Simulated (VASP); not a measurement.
# HgTe (F-43m) in VASP: a series of runs, part 3 of 3

VASP 6.6.1.

## (5) Vibrations by perturbation theory, PBE

This run uses another cell than the first one, of 34.21 Å³/atom.

File INCAR:

```
SYSTEM = HgTe
  PREC = Accurate
  ENCUT = 520
  EDIFF = 1E-8
  ISMEAR = -1
  SIGMA = 0.15
  LREAL = .False.
  LASPH = .True.
  NELM = 80
  ALGO = Normal
  ISIF = 2
  LWAVE = .False.
  LCHARG = .False.
  GGA = PE
  IBRION = 8
  NSW = 1
```

File KPOINTS:

```
Automatic mesh
0
Gamma
  12 12 12
  0 0 0
```

File POSCAR:

```
HgTe
1.0
    0.0000000000      3.2463816237      3.2463816237
    3.2463816237      0.0000000000      3.2463816237
    3.2463816237      3.2463816237      0.0000000000
Hg Te
1 1
Direct
    0.0000000000      0.0000000000      0.0000000000
    0.7500000000      0.7500000000      0.7500000000
```

Potentials or basis: VASP PAW PBE potentials, release 64 (Hg, Te).

Launch:

```
$ cat potpaw_PBE.64/Hg/POTCAR potpaw_PBE.64/Te/POTCAR > POTCAR
$ mpirun -np 1 vasp_std > vasp.out
```

OUTCAR:

```text
SYSTEM = HgTe
   PREC = Accurate
   ENCUT = 520
   EDIFF = 1E-8
   ISMEAR = -1
   LREAL = .False.
   LASPH = .True.
   NELM = 80
   ISIF = 2
   GGA = PE
   IBRION = 8
   NSW = 1

 ion  position               nearest neighbor table
   1  0.000  0.000  0.000-   2 2.81   2 2.81   2 2.81   2 2.81
   2  0.750  0.750  0.750-   1 2.81   1 2.81   1 2.81   1 2.81

  LATTYP: Found a face centered cubic cell.
 ALAT       =     6.4927632474

  Lattice vectors:

 A1 = (   0.0000000000,   3.2463816237,   3.2463816237)
 A2 = (   3.2463816237,   0.0000000000,   3.2463816237)
 A3 = (   3.2463816237,   3.2463816237,   0.0000000000)

Analysis of symmetry for initial positions (statically):
=====================================================================
 Subroutine PRICEL returns:
 Original cell was already a primitive cell.

 Routine SETGRP: Setting up the symmetry group for a
 face centered cubic supercell.

 Subroutine GETGRP returns: Found 24 space group operations
 (whereof 24 operations were pure point group operations)
 out of a pool of 48 trial point group operations.

The static configuration has the point symmetry T_d .

Analysis of symmetry for dynamics (positions and initial velocities):
=====================================================================
 Subroutine PRICEL returns:
 Original cell was already a primitive cell.

 Routine SETGRP: Setting up the symmetry group for a
 face centered cubic supercell.

 Subroutine GETGRP returns: Found 24 space group operations
 (whereof 24 operations were pure point group operations)
 out of a pool of 48 trial point group operations.

The dynamic configuration has the point symmetry T_d .

 Subroutine INISYM returns: Found 24 space group operations
 (whereof 24 operations are pure point group operations),
 and found     1 'primitive' translations

----------------------------------------------------------------------------------------

                                     Primitive cell

  volume of cell :      68.4272

  direct lattice vectors                    reciprocal lattice vectors
     0.000000000  3.246381624  3.246381624    -0.154017629  0.154017629  0.154017629
     3.246381624  0.000000000  3.246381624     0.154017629 -0.154017629  0.154017629
     3.246381624  3.246381624  0.000000000     0.154017629  0.154017629 -0.154017629

  length of vectors
     4.591076921  4.591076921  4.591076921     0.266766358  0.266766358  0.266766358

  position of ions in fractional coordinates (direct lattice)
     0.000000000  0.000000000  0.000000000
     0.750000000  0.750000000  0.750000000

  ion indices of the primitive-cell ions
   primitive index   ion index
[... 131 lines left out ...]
 k-point     1 :       0.0000    0.0000    0.0000
  band No.  band energies     occupation
      1      -8.9365      2.00000
      2      -4.3204      2.00000
      3      -4.3204      2.00000
      4      -4.3204      2.00000
      5      -3.8062      2.00000
      6      -3.8062      2.00000
      7       2.1983      1.99791
      8       2.9552      1.72038
      9       2.9552      1.72038
     10       2.9552      1.72038
     11       7.2105      0.00000
     12       7.2105      0.00000
     13       7.2105      0.00000
[... 354 lines left out ...]
  band No.  band energies     occupation
      1      -8.3259      2.00000
      2      -4.1778      2.00000
      3      -4.1556      2.00000
      4      -3.8221      2.00000
      5      -3.7955      2.00000
      6      -3.4898      2.00000
      7      -2.3112      2.00000
      8       0.8561      2.00000
      9       1.7580      1.99989
     10       4.7558      0.00008
     11       7.5447      0.00000
     12       8.5580      0.00000
     13       9.6647      0.00000

 [... further k-points ...]
[... 5 lines left out ...]
  --------------------------------------------------------------------------------------
  -------------------------------------------------------------------------------------
  Total        1.3072269      1.3072269      1.3072269      0.0000000      0.0000000      0.0000000
  in kB       30.6078514     30.6078514     30.6078514      0.0000000      0.0000000      0.0000000
  external PRESSURE =      30.6078514 kB  Pullay stress =       0.0000000 kB

 VOLUME and BASIS-vectors are now :
 -----------------------------------------------------------------------------
  energy-cutoff  :      520.00
  volume of cell :       68.43
      direct lattice vectors                 reciprocal lattice vectors
     0.000000000  3.246381624  3.246381624    -0.154017629  0.154017629  0.154017629
     3.246381624  0.000000000  3.246381624     0.154017629 -0.154017629  0.154017629
     3.246381624  3.246381624  0.000000000     0.154017629  0.154017629 -0.154017629

 POSITION                                       TOTAL-FORCE (eV/Angst)
 -----------------------------------------------------------------------------------
      0.00000      0.00000      0.00000        -0.000000     -0.000000     -0.000000
      4.86957      4.86957      4.86957         0.000000      0.000000      0.000000
 -----------------------------------------------------------------------------------
    total drift:                                0.000000      0.000000      0.000000

  FREE ENERGIE OF THE ION-ELECTRON SYSTEM (eV)
  ---------------------------------------------------
  free  energy   TOTEN  =        -3.6070015431 eV

  energy  without entropy=       -3.5998815997  energy(sigma->0) =       -3.60344157

[... ionic steps 2 to 3 ...]

--------------------------------------- Ionic step        4  -------------------------------------------

------------------------ aborting loop because EDIFF is reached ----------------------------------------

[... ionic steps 5 to 6 ...]

--------------------------------------- Ionic step        7  -------------------------------------------

 Free energy of the ion-electron system (eV)
  ---------------------------------------------------
  ---------------------------------------------------
  free energy    TOTEN  =        -0.04803117 eV

  energy without entropy =       -0.04803117

------------------------ aborting loop because EDIFF is reached ----------------------------------------

 INTERNAL STRAIN TENSOR  FOR ION    2  DIRECTION 1   (eV/Angst):
 -----------------------------------------------------------------------------
     0.00148  0.00000  0.00000
     0.00000  0.00282  5.72626
     0.00000  5.72626  0.00282

 INTERNAL STRAIN TENSOR FOR ION    2 for displacements in x,y,z  (eV/Angst):
          X           Y           Z          XY          YZ          ZX
  --------------------------------------------------------------------------------
  x     0.00000     0.00000     0.00000     0.00000     5.72626     0.00000
  y     0.00000     0.00000     0.00000     0.00000     0.00000     5.72626
  z     0.00000     0.00000     0.00000     5.72626     0.00000     0.00000

 SECOND DERIVATIVES (NOT SYMMETRIZED)
 ------------------------------------
               1X          1Y          1Z          2X          2Y          2Z
  1X    -3.830406    0.000000    0.000000    3.830406    0.000000    0.000000
  1Y     0.000000   -3.830406    0.000000    0.000000    3.830406    0.000000
  1Z     0.000000    0.000000   -3.830406    0.000000    0.000000    3.830406
  2X     3.827891    0.000000    0.000000   -3.827891    0.000000    0.000000
  2Y     0.000000    3.827891    0.000000    0.000000   -3.827891    0.000000
  2Z     0.000000    0.000000    3.827891    0.000000    0.000000   -3.827891

 Eigenvectors and eigenvalues of the dynamical matrix
 ----------------------------------------------------

   1 f  =    3.463926 THz    21.764492 2PiTHz  115.544149 cm-1    14.325642 meV
             X         Y         Z           dx          dy          dz
      0.000000  0.000000  0.000000     0.623663    0.000000    0.000000
      4.869572  4.869572  4.869572    -0.781693   -0.000000    0.000000
[... 21 lines left out ...]
   6 f/i=    0.000555 THz     0.003486 2PiTHz    0.018504 cm-1     0.002294 meV
             X         Y         Z           dx          dy          dz
      0.000000  0.000000  0.000000    -0.471800   -0.617568   -0.084021
      4.869572  4.869572  4.869572    -0.376419   -0.492718   -0.067035

--------------------------------------------------------------------------------------------------------

 ELASTIC MODULI CONTR FROM IONIC RELAXATION (kBar)
 Direction    XX          YY          ZZ          XY          YZ          ZX
 --------------------------------------------------------------------------------
 XX          -0.0000      0.0000      0.0000      0.0000     -0.0000      0.0000
 YY           0.0000     -0.0000      0.0000      0.0000      0.0000      0.0000
 ZZ           0.0000      0.0000     -0.0000     -0.0000      0.0000      0.0000
 XY           0.0000      0.0000     -0.0000   -211.1313      0.0000     -0.0000
 YZ          -0.0000      0.0000      0.0000      0.0000   -211.1313      0.0000
 ZX           0.0000      0.0000      0.0000     -0.0000      0.0000   -211.1313
 --------------------------------------------------------------------------------
```

stdout:

```text
POSCAR found type information on POSCAR HgTe
 POSCAR found :  2 types and       2 ions
 scaLAPACK will be used
 LDA part: xc-table for (Slater+PW92), standard interpolation
 POSCAR, INCAR and KPOINTS ok, starting setup
 FFT: planning ... GRIDC
 FFT: planning ... GRID_SOFT
 FFT: planning ... GRID
 WAVECAR not read
 entering main loop
 Linear response reoptimize wavefunctions to high precision
 Linear response DOF=           2
 Linear response progress:
 first order change of Fermi-energy  -0.61733E-04
 force on displaced ion       1 direction 1 :  -3.830  -0.000  -0.000
 Linear response progress:
 first order change of Fermi-energy   0.22580E-03
 force on displaced ion       2 direction 1 :  -3.828  -0.000  -0.000
 Linear response finished
```

Wall time 22 min (1 thread of Oxide Virtual Turin-like, shared host); peak memory 0.65 GiB.

Results:

```
Highest phonon frequency at Γ, LO-TO splitting left out : 116 cm⁻¹
```

Phonon frequencies in cm⁻¹ (negative: imaginary):
```
              q point        frequencies
(0.000, 0.000, 0.000)  0 0 0 116 116 116
```

Caveat: the cell stands under pressure or tension, which shifts response properties; spin-orbit coupling is left out, which moves the levels of the heavy elements.
